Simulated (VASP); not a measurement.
# In2S (P-6m2) in VASP: relaxation of cell and atoms with PBE

Aim: the relaxation of cell and atoms of In2S with PBE.

Everything below comes from runs of VASP 6.6.1. Logs are shortened: lines on timing, memory, paths and dates and some standing lists are left out, and cuts for length are marked.

### 1 The cell of the first run

The structure is hexagonal, space group P-6m2 (No. 187). Conventional cell: a = 3.811 Å, b = 3.811 Å, c = 8.081 Å, α = 90.00°, β = 90.00°, γ = 120.00°. In (site symmetry 3m) has 3 S at 2.86 Å and 7 In at 3.64 to 3.81 Å within 3.9 Å. Within 3.9 Å of S (site symmetry -6m2) lie 6 In at 2.86 Å and 6 S at 3.81 Å.

The cell was generated, and may not be a known phase.

### 2 Relaxation of cell and atoms, PBE

File INCAR:

```
PREC = Accurate
ENCUT = 600
EDIFF = 1E-6
ISMEAR = 0
SIGMA = 0.01
LREAL = F
LASPH = T
NELM = 80
ALGO = Normal
ISIF = 3
LWAVE = F
LCHARG = F
GGA = PE
IBRION = 2
NSW = 100
EDIFFG = -0.01
```

File KPOINTS:

```
regular mesh
0
Gamma
  12 12 6
```

File POSCAR:

```
In2S
1.0
    3.8107445509      0.0000000000      0.0000000000
   -1.9053722755      3.3002015884      0.0000000000
    0.0000000000      0.0000000000      8.0809208011
In S
2 1
Direct
    0.3333333333      0.6666666667      0.7746291582
    0.3333333333      0.6666666667      0.2253708418
    0.0000000000      0.0000000000      0.0000000000
```

Potentials or basis: VASP PAW PBE potentials, release 64 (In_d, S).

Run with:

```
$ cat potpaw_PBE.64/In_d/POTCAR potpaw_PBE.64/S/POTCAR > POTCAR
$ mpirun -np 1 vasp_std > vasp.out
```

OUTCAR:

```text
PREC = Accurate
   ENCUT = 600
   EDIFF = 1E-6
   ISMEAR = 0
   LREAL = F
   LASPH = T
   NELM = 80
   ISIF = 3
   GGA = PE
   IBRION = 2
   NSW = 100
   EDIFFG = -0.01

 ion  position               nearest neighbor table
   1  0.333  0.667  0.775-   3 2.86   3 2.86   3 2.86   2 3.64
   2  0.333  0.667  0.225-   3 2.86   3 2.86   3 2.86   1 3.64
   3  0.000  0.000  0.000-   1 2.86   2 2.86   1 2.86   2 2.86   1 2.86   2 2.86

  LATTYP: Found a hexagonal cell.
 ALAT       =     3.8107445509
 C/A-ratio  =     2.1205621876

  Lattice vectors:

 A1 = (   3.8107445509,   0.0000000000,   0.0000000000)
 A2 = (  -1.9053722755,   3.3002015884,   0.0000000000)
 A3 = (   0.0000000000,   0.0000000000,   8.0809208011)

Analysis of symmetry for initial positions (statically):
=====================================================================
 Subroutine PRICEL returns:
 Original cell was already a primitive cell.

 Routine SETGRP: Setting up the symmetry group for a
 hexagonal supercell.

 Subroutine GETGRP returns: Found 12 space group operations
 (whereof 12 operations were pure point group operations)
 out of a pool of 24 trial point group operations.

The static configuration has the point symmetry D_3h.

Analysis of symmetry for dynamics (positions and initial velocities):
=====================================================================
 Subroutine PRICEL returns:
 Original cell was already a primitive cell.

 Routine SETGRP: Setting up the symmetry group for a
 hexagonal supercell.

 Subroutine GETGRP returns: Found 12 space group operations
 (whereof 12 operations were pure point group operations)
 out of a pool of 24 trial point group operations.

The dynamic configuration has the point symmetry D_3h.

 Subroutine INISYM returns: Found 12 space group operations
 (whereof 12 operations are pure point group operations),
 and found     1 'primitive' translations

----------------------------------------------------------------------------------------

                                     Primitive cell

  volume of cell :     101.6275

  direct lattice vectors                    reciprocal lattice vectors
     3.810744551  0.000000000  0.000000000     0.262415910  0.151505896  0.000000000
    -1.905372275  3.300201588  0.000000000     0.000000000  0.303011793  0.000000000
     0.000000000  0.000000000  8.080920801     0.000000000  0.000000000  0.123748274

  length of vectors
     3.810744551  3.810744551  8.080920801     0.303011793  0.303011793  0.123748274

  position of ions in fractional coordinates (direct lattice)
     0.333333333  0.666666667  0.774629158
     0.333333333  0.666666667  0.225370842
     0.000000000  0.000000000  0.000000000

  ion indices of the primitive-cell ions
   primitive index   ion index
                 1           1
                 2           2
                 3           3

----------------------------------------------------------------------------------------

 KPOINTS: regular mesh

Automatic generation of k-mesh.
 Grid dimensions read from file:
 generate k-points for:   12   12    6

 Generating k-lattice:

  Cartesian coordinates                     Fractional coordinates (reciprocal lattice)
     0.021867993  0.012625491  0.000000000     0.083333333  0.000000000  0.000000000
     0.000000000  0.025250983  0.000000000     0.000000000  0.083333333  0.000000000
[... 55 lines left out ...]
   LASPH  =      T    aspherical Exc in radial PAW
   ENCUT  =  600.0 eV  44.10 Ry    6.64 a.u.   7.61  7.61 16.14*2*pi/ulx,y,z
   NELM   =     80;   NELMIN=  2; NELMDL= -5     # of ELM steps
   EDIFF  = 0.1E-05   stopping-criterion for ELM
   LREAL  =      F    real-space projection
   EDIFFG = -.1E-01   stopping-criterion for IOM
   NSW    =    100    number of steps for IOM
   IBRION =      2    ionic relax: 0-MD 1-quasi-New 2-CG
   NFREE  =      1    steps in history (QN), initial steepest desc. (CG)
   ISIF   =      3    stress and relaxation
   ISYM   =      2    0-nonsym 1-usesym 2-fastsym
   POTIM  = 0.5000    time-step for ionic-motion
   TEBEG  =    0.0;   TEEND  =   0.0 temperature during run
   PSTRESS=    0.0 pullay stress
   NELECT =      32.0000    total number of electrons
   NUPDOWN=      -1.0000    fix difference up-down
   EMIN   =  10.00;   EMAX   =-10.00  energy-range for DOS
   EFERMI =   0.00;   METHOD = LEGACY
   ISMEAR =     0;   SIGMA  =   0.01  broadening in eV -4-tet -1-fermi 0-gaus
   EFERMI_NEDOS =   21; number of points for ismear=-14 and -15
   IALGO  =     38    algorithm
   IMIX   =      4    mixing-type and parameters
     AMIX     =   0.40;   BMIX     =  1.00
     AMIX_MAG =   1.60;   BMIX_MAG =  1.00
  volume/ion in A,a.u.               =      33.88       228.61
  Fermi-wavevector in a.u.,A,eV,Ry     =   1.113750  2.104683 16.877202  1.240439
  Thomas-Fermi vector in A             =   2.250338
   LORBIT       =      0    0 simple, 1 ext, 2 COOP (PROOUT), +10 PAW based schemes
   GGA     = PE    functional components
   LHFCALC =     F    Hartree Fock is set to
   AEXX    =    0.0000 exact exchange contribution
   IVDW    =     0    specifies the selected vdW correction
   LEPSILON=     F    determine dielectric tensor
   LRPA    =     F    only Hartree local field effects (RPA)
 conjugate gradient relaxation of ions
 non-spin polarized calculation
 Gauss-broadening in eV      SIGMA  =   0.01
  energy-cutoff  :      600.00
  volume of cell :      101.63
 maximum number of plane-waves:      3464
   NGX = 15   NGY = 15   NGZ = 33

--------------------------------------- Ionic step        1  -------------------------------------------

 number of electron      31.9999999 magnetization

 Free energy of the ion-electron system (eV)
  ---------------------------------------------------
  ext. energy  EPLUGINS =         0.00000000
  ---------------------------------------------------
  free energy    TOTEN  =        -9.97973820 eV

  energy without entropy =       -9.97973820  energy(sigma->0) =       -9.97973820

------------------------ aborting loop because EDIFF is reached ----------------------------------------

  FORCE on cell =-STRESS in cart. coord.  units (eV):
  Direction    XX          YY          ZZ          XY          YZ          ZX
  --------------------------------------------------------------------------------------
  -------------------------------------------------------------------------------------
  Total        0.0010302      0.0010302      0.0162961     -0.0000000      0.0000000      0.0000000
  in kB        0.0162411      0.0162411      0.2569118     -0.0000000      0.0000000      0.0000000
  external PRESSURE =       0.0964647 kB  Pullay stress =       0.0000000 kB

 VOLUME and BASIS-vectors are now :
 -----------------------------------------------------------------------------
  energy-cutoff  :      600.00
  volume of cell :      101.63
      direct lattice vectors                 reciprocal lattice vectors
     3.810744551  0.000000000  0.000000000     0.262415910  0.151505896  0.000000000
    -1.905372275  3.300201588  0.000000000     0.000000000  0.303011793  0.000000000
     0.000000000  0.000000000  8.080920801     0.000000000  0.000000000  0.123748274

 POSITION                                       TOTAL-FORCE (eV/Angst)
 -----------------------------------------------------------------------------------
     -0.00000      2.20013      6.25972         0.000000     -0.000000     -0.010413
     -0.00000      2.20013      1.82120         0.000000     -0.000000      0.010413
      0.00000      0.00000      0.00000        -0.000000      0.000000      0.000000
 -----------------------------------------------------------------------------------
    total drift:                                0.000000     -0.000000     -0.000000

  FREE ENERGIE OF THE ION-ELECTRON SYSTEM (eV)
  ---------------------------------------------------
  free  energy   TOTEN  =        -9.9797382017 eV

  energy  without entropy=       -9.9797382017  energy(sigma->0) =       -9.97973820

--------------------------------------- Ionic step        2  -------------------------------------------

 number of electron      31.9999999 magnetization

 Free energy of the ion-electron system (eV)
  ---------------------------------------------------
  ext. energy  EPLUGINS =         0.00000000
  ---------------------------------------------------
  free energy    TOTEN  =        -9.97974699 eV

  energy without entropy =       -9.97974699  energy(sigma->0) =       -9.97974699

 E-fermi :   3.7414     XC(G=0):  -8.2369

 val. band max:        3.6932079752   @ k =   0.3333   0.3333   0.5000
 cond. band min:       3.8757374202   @ k =   0.5000   0.0000   0.0000
 fundamental gap:      0.1825294451
 Fermi energy:         3.7414366626

 k-point     1 :       0.0000    0.0000    0.0000
  band No.  band energies     occupation
      1     -10.6669      2.00000
      2     -10.6613      2.00000
      3     -10.6613      2.00000
      4     -10.6505      2.00000
      5     -10.6505      2.00000
      6     -10.5795      2.00000
[... 541 lines left out ...]
     19       7.2195      0.00000
     20       8.1592      0.00000

 [... further k-points ...]

------------------------ aborting loop because EDIFF is reached ----------------------------------------

  FORCE on cell =-STRESS in cart. coord.  units (eV):
  Direction    XX          YY          ZZ          XY          YZ          ZX
  --------------------------------------------------------------------------------------
  -------------------------------------------------------------------------------------
  Total       -0.0059249     -0.0059249     -0.0071902      0.0000000      0.0000000      0.0000000
  in kB       -0.0933797     -0.0933797     -0.1133219      0.0000000      0.0000000      0.0000000
  external PRESSURE =      -0.1000271 kB  Pullay stress =       0.0000000 kB

 VOLUME and BASIS-vectors are now :
 -----------------------------------------------------------------------------
  energy-cutoff  :      600.00
  volume of cell :      101.66
      direct lattice vectors                 reciprocal lattice vectors
     3.810807681 -0.000000000  0.000000000     0.262411563  0.151503387  0.000000000
    -1.905403840  3.300256261  0.000000000     0.000000000  0.303006773  0.000000000
     0.000000000  0.000000000  8.083038457     0.000000000  0.000000000  0.123715853

 POSITION                                       TOTAL-FORCE (eV/Angst)
 -----------------------------------------------------------------------------------
     -0.00000      2.20017      6.26085         0.000000      0.000000     -0.003195
     -0.00000      2.20017      1.82218         0.000000     -0.000000      0.003195
      3.81081     -0.00000      0.00000         0.000000      0.000000      0.000000
 -----------------------------------------------------------------------------------
    total drift:                                0.000000     -0.000000     -0.000000

  FREE ENERGIE OF THE ION-ELECTRON SYSTEM (eV)
  ---------------------------------------------------
  free  energy   TOTEN  =        -9.9797469866 eV

  energy  without entropy=       -9.9797469866  energy(sigma->0) =       -9.97974699

 reached required accuracy - stopping structural energy minimisation
```

It took 6.1 min on 1 thread of AMD EPYC (Zen 3), shared host; peak memory 0.33 GiB.

What came out:

```
Free energy                           : -9.9797 eV
Relaxed volume                        : 33.89 Å³/atom
Relaxed cell                          : a = 3.811 Å, b = 3.811 Å, c = 8.083 Å, α = 90.00°, β = 90.00°, γ = 120.00°
Space group after relaxing (to 0.1 Å) : P-6m2 (No. 187)
Energy gained by relaxing             : 0.0 meV/atom
Ionic steps                           : 2
Pressure after relaxing               : 0.0 GPa
Largest force after relaxing          : 0.003 eV/Å
Band gap on the k mesh                : 0.18 eV (least direct gap 0.21 eV)
```

Forces on the atoms (eV/Å):
```
In   0.000  0.000 -0.003
In   0.000  0.000  0.003
S    0.000  0.000  0.000
```

Final structure:
```
CELL_PARAMETERS angstrom
3.81081 0.00000 0.00000
-1.90540 3.30026 0.00000
0.00000 0.00000 8.08304
ATOMIC_POSITIONS crystal
In 0.33333 0.66667 0.77457
In 0.33333 0.66667 0.22543
S 0.00000 0.00000 0.00000
```

Levels at points of the mesh, in eV from the valence-band top:
| k point | band 12 | band 13 | band 14 | band 15 | band 16 | band 17 | band 18 | band 19 | band 20 |
| --- | --- | --- | --- | --- | --- | --- | --- | --- | --- |
| (0.00, 0.00, 0.00) | -6.71 | -4.77 | -1.49 | -1.49 | -0.64 | 0.92 | 5.41 | 5.54 | 5.54 |
| (0.50, 0.00, 0.00) | -6.02 | -4.19 | -2.58 | -2.33 | -1.57 | 0.18 | 2.24 | 3.05 | 4.10 |
| (0.00, 0.00, 0.50) | -6.86 | -4.24 | -1.75 | -1.49 | -1.49 | 2.21 | 3.91 | 5.63 | 5.63 |
| (0.50, 0.00, 0.50) | -5.99 | -4.28 | -2.84 | -2.32 | -1.00 | 0.79 | 1.37 | 3.24 | 3.69 |

Caveat: spin-orbit coupling is left out, which moves the levels of the heavy elements.
